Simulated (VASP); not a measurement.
# Co2GeW in VASP: single point with PBE

Aim: the single point of Co2GeW with PBE.

All numbers are computed with VASP 6.6.1; they aren't measurements. Logs are shortened: lines on timing, memory, paths and dates and some standing lists are left out, and cuts for length are marked.

## Step 1: The cell of the first run

The cell holds a slab with vacuum, 16 atoms: a = 5.953 Å, b = 4.125 Å, c = 23.102 Å, α = 90.00°, β = 90.00°, γ = 90.74°.

## Step 2: Single point, PBE

The input, INCAR:

```
PREC = Accurate ; ENCUT = 520
EDIFF = 1E-6 ; ISMEAR = 1
SIGMA = 0.1758 ; LREAL = F
LASPH = T ; NELM = 120
ALGO = Normal ; ISIF = 2
LWAVE = F ; LCHARG = F
LDIPOL = T ; IDIPOL = 3
DIPOL = 0.5 0.5 0.501 ; GGA = PE
NBANDS = 106 ; EFIELD = 0.048
GGA_COMPAT = F ; NELMDL = -8
```

The input, KPOINTS:

```
Automatic mesh
0
Gamma
  3 5 1
  0.5 0 0
```

The input, POSCAR:

```
Co2GeW
1.0
   -5.9532790000      0.0000000000      0.0000000000
    0.0533930000      4.1247170000      0.0000000000
    0.0000000000      0.0000000000    -23.1017644900
Co W Ge
8 4 4
Direct
    0.9957930000      0.7507500000      0.6302820800
    0.4883210000      0.2459660000      0.5448541500
    0.9715440000      0.7821830000      0.4546655100
    0.4787190000      0.2868920000      0.3699168500
    0.4970330000      0.7799280000      0.6309749300
    0.9912670000      0.2837410000      0.5492247700
    0.4580860000      0.7704050000      0.4623432000
    0.9765600000      0.2981270000      0.3679372600
    0.2441150000      0.2392660000      0.6320627400
    0.7468720000      0.7594790000      0.5438507700
    0.2368660000      0.2630010000      0.4534243800
    0.7201830000      0.7668950000      0.3708047500
    0.7592690000      0.2556890000      0.6290758900
    0.2365020000      0.7493790000      0.5450589000
    0.7240610000      0.2718250000      0.4574340200
    0.2200570000      0.7776510000      0.3683205600
```

Potentials or basis: VASP PAW PBE potentials, release 64 (Co, W_sv, Ge_d).

Command:

```sh
> cat potpaw_PBE.64/Co/POTCAR potpaw_PBE.64/W_sv/POTCAR potpaw_PBE.64/Ge_d/POTCAR > POTCAR
> mpirun -np 1 vasp_std > vasp.out
```

OUTCAR:

```text
PREC = Accurate
   ENCUT = 520
   EDIFF = 1E-6
   ISMEAR = 1
   LREAL = F
   LASPH = T
   NELM = 120
   ISIF = 2
   GGA = PE
   NELMDL = -8

 ion  position               nearest neighbor table
   1  0.996  0.751  0.630-  14 2.44  13 2.47   9 2.48  10 2.49  13 2.53   9 2.59   6 2.69   6 2.89
                             5 2.97   5 2.98
   2  0.488  0.246  0.545-  15 2.46   9 2.48  14 2.52  13 2.53  10 2.54  14 2.58  11 2.59  10 2.60
                             7 2.74   5 2.77   7 2.89   6 2.97   5 2.97   6 3.00
   3  0.972  0.782  0.455-  12 2.45  10 2.46  16 2.48  15 2.52  11 2.52  15 2.55  14 2.62  11 2.68
                             8 2.83   7 2.90   8 2.92   6 3.00   6 3.01   7 3.06
   4  0.479  0.287  0.370-  11 2.41  12 2.43  15 2.50  16 2.56  16 2.59  12 2.60   7 2.93   8 2.96
                             8 2.99   7 3.02
   5  0.497  0.780  0.631-   9 2.44  13 2.49  10 2.50  14 2.52   9 2.67  13 2.68   2 2.77   2 2.97
                             1 2.97   1 2.98
   6  0.991  0.284  0.549-  13 2.31  14 2.40   9 2.44  10 2.46  10 2.59  15 2.65  11 2.65  14 2.66
                             1 2.69   1 2.89   2 2.97   2 3.00   3 3.00   3 3.01
   7  0.458  0.770  0.462-  14 2.32  11 2.44  11 2.47  10 2.55  15 2.59  16 2.59  15 2.61  12 2.63
                             2 2.74   2 2.89   3 2.90   4 2.93   4 3.02   3 3.06
   8  0.977  0.298  0.368-  16 2.44  12 2.48  11 2.52  15 2.56  16 2.61  12 2.66   3 2.83   3 2.92
                             4 2.96   4 2.99
   9  0.244  0.239  0.632-   5 2.44   6 2.44   1 2.48   2 2.48   1 2.59   5 2.67  14 2.85  13 2.89
                            14 2.91  13 3.07
  10  0.747  0.759  0.544-   3 2.46   6 2.46   1 2.49   5 2.50   2 2.54   7 2.55   6 2.59   2 2.60
                            15 2.84  13 2.84  13 2.86  15 2.91  14 2.92  14 3.04
  11  0.237  0.263  0.453-   4 2.41   7 2.44   7 2.47   8 2.52   3 2.52   2 2.59   6 2.65   3 2.68
                            16 2.81  16 2.90  15 2.90  14 2.92  14 3.00  15 3.05
  12  0.720  0.767  0.371-   4 2.43   3 2.45   8 2.48   4 2.60   7 2.63   8 2.66  15 2.86  15 2.89
                            16 2.98  16 2.98
  13  0.759  0.256  0.629-   6 2.31   1 2.47   5 2.49   2 2.53   1 2.53   5 2.68  10 2.84  10 2.86
                             9 2.89   9 3.07
  14  0.237  0.749  0.545-   7 2.32   6 2.40   1 2.44   5 2.52   2 2.52   2 2.58   3 2.62   6 2.66
                             9 2.85   9 2.91  10 2.92  11 2.92  11 3.00  10 3.04
  15  0.724  0.272  0.457-   2 2.46   4 2.50   3 2.52   3 2.55   8 2.56   7 2.59   7 2.61   6 2.65
                            10 2.84  12 2.86  12 2.89  11 2.90  10 2.91  11 3.05
  16  0.220  0.778  0.368-   8 2.44   3 2.48   4 2.56   4 2.59   7 2.59   8 2.61  11 2.81  11 2.90
                            12 2.98  12 2.98

  Warning from LATTYP: Monoclinic adjustment (A1->A3, A2->A1, A3->A2)!
  LATTYP: Found a simple monoclinic cell.
 ALAT       =     4.1250625623
 B/A-ratio  =     5.6003428169
 C/A-ratio  =     1.4431972631
 COS(beta)  =    -0.0129435613

  Lattice vectors:

 A1 = (   0.0533930000,   4.1247170000,   0.0000000000)
 A2 = (   0.0000000000,   0.0000000000, -23.1017644900)
[... 163 lines left out ...]
  Thomas-Fermi vector in A             =   2.261492
   LORBIT       =      0    0 simple, 1 ext, 2 COOP (PROOUT), +10 PAW based schemes
   GGA     = PE    functional components
   LHFCALC =     F    Hartree Fock is set to
   AEXX    =    0.0000 exact exchange contribution
   IVDW    =     0    specifies the selected vdW correction
   LEPSILON=     F    determine dielectric tensor
   LRPA    =     F    only Hartree local field effects (RPA)
 non-spin polarized calculation
 Methfessel and Paxton  Order N= 1 SIGMA  =   0.18
  energy-cutoff  :      520.00
  volume of cell :      567.28
 maximum number of plane-waves:     15306
 NGX is ok and might be reduce to    48
   NGX = 23   NGY = 15   NGZ = 85

 dipolmoment           0.000000      0.000000      0.014252 electrons x Angstroem

 number of electron     183.9999998 magnetization

 dipolmoment           0.000000      0.000000     -0.047435 electrons x Angstroem

 Free energy of the ion-electron system (eV)
  ---------------------------------------------------
  ext. energy  EPLUGINS =         0.00000000
  ---------------------------------------------------
  free energy    TOTEN  =      -118.56151938 eV

  energy without entropy =     -118.56039213  energy(sigma->0) =     -118.56114363

 E-fermi :   0.9383     XC(G=0):  -5.6514

 val. band max:        0.9211915978   @ k =   0.1667   0.4000   0.0000
 cond. band min:       0.9484618115   @ k =  -0.1667   0.4000   0.0000
 fundamental gap:      0.0272702137
 Fermi energy:         0.9383234609

 k-point     1 :       0.1667    0.0000    0.0000
  band No.  band energies     occupation
      1     -73.8325      2.00000
      2     -73.8129      2.00000
      3     -73.8114      2.00000
      4     -73.7072      2.00000
      5     -38.0744      2.00000
      6     -38.0734      2.00000
[... 845 lines left out ...]
    103       1.9358     -0.00000
    104       2.0085     -0.00000
 [bands above 104 left out]

------------------------ aborting loop because EDIFF is reached ----------------------------------------

 vacuum level on the upper side and lower side of the slab       (xc-potential included)        -0.518         0.226

  FORCE on cell =-STRESS in cart. coord.  units (eV):
  Direction    XX          YY          ZZ          XY          YZ          ZX
  --------------------------------------------------------------------------------------
  -------------------------------------------------------------------------------------
  Total      -10.4227766     -5.4104703      4.0441885     -0.8791681      0.7903716     -2.6337649
  in kB      -29.4373333    -15.2809395     11.4221123     -2.4830585      2.2322681     -7.4386144
  external PRESSURE =     -11.0987202 kB  Pullay stress =       0.0000000 kB

 VOLUME and BASIS-vectors are now :
 -----------------------------------------------------------------------------
  energy-cutoff  :      520.00
  volume of cell :      567.28
      direct lattice vectors                 reciprocal lattice vectors
    -5.953279000  0.000000000  0.000000000    -0.167974657  0.002174372  0.000000000
     0.053393000  4.124717000  0.000000000     0.000000000  0.242440875  0.000000000
     0.000000000  0.000000000-23.101764490     0.000000000  0.000000000 -0.043286737

 POSITION                                       TOTAL-FORCE (eV/Angst)
 -----------------------------------------------------------------------------------
     -5.88815      3.09663    -14.56063        -0.704756      0.052628      0.336549
     -2.89398      1.01454    -12.58709         0.300922     -0.088044     -0.156739
     -5.74211      3.22628    -10.50358         0.209172     -0.194512      0.275031
     -2.83463      1.18335     -8.54573        -0.570061     -0.343235     -0.106826
     -2.91733      3.21698    -14.57663         0.504772     -0.449144      0.574718
     -5.88614      1.17035    -12.68806        -0.853130     -0.624463      0.613944
[... 8 lines left out ...]
     -4.29602      1.12120    -10.56753        -0.390905     -0.070602      0.421375
     -1.26854      3.20759     -8.50885        -0.382904      0.207257      0.948320
 -----------------------------------------------------------------------------------
    total drift:                                0.000263     -0.001579     -0.000335

  FREE ENERGIE OF THE ION-ELECTRON SYSTEM (eV)
  ---------------------------------------------------
  free  energy   TOTEN  =      -118.5615193800 eV

  energy  without entropy=     -118.5603921294  energy(sigma->0) =     -118.56114363

 vacuum level on the upper side and lower side of the slab         5.286         6.024
```

It took 41 min on 1 thread of Intel Xeon 8259CL, shared host; peak memory 0.82 GiB.

What came out:

- Free energy: -118.5615 eV
- Largest force: 1.979 eV/Å
- Band gap on the k mesh: zero (bands 92 and 93 overlap by 0.03 eV)

Forces in eV/Å, atoms in the order of the input:
```
Co  -0.705  0.053  0.337
Co   0.301 -0.088 -0.157
Co   0.209 -0.195  0.275
Co  -0.570 -0.343 -0.107
Co   0.505 -0.449  0.575
Co  -0.853 -0.624  0.614
Co  -0.325  0.141  0.232
Co   0.592 -0.277 -0.731
W   -0.286  0.549 -0.095
W    0.484  0.010 -0.134
W    0.429  0.242  0.051
W   -0.051  0.593  0.022
Ge   1.019 -0.054 -1.695
Ge   0.023  0.306 -0.557
Ge  -0.391 -0.071  0.421
Ge  -0.383  0.207  0.948
```

Caveat: spin-orbit coupling is left out, which moves the levels of the heavy elements; the run has no spin polarisation.

The gap in the log of VASP goes by the Fermi energy; the results here count the filled bands.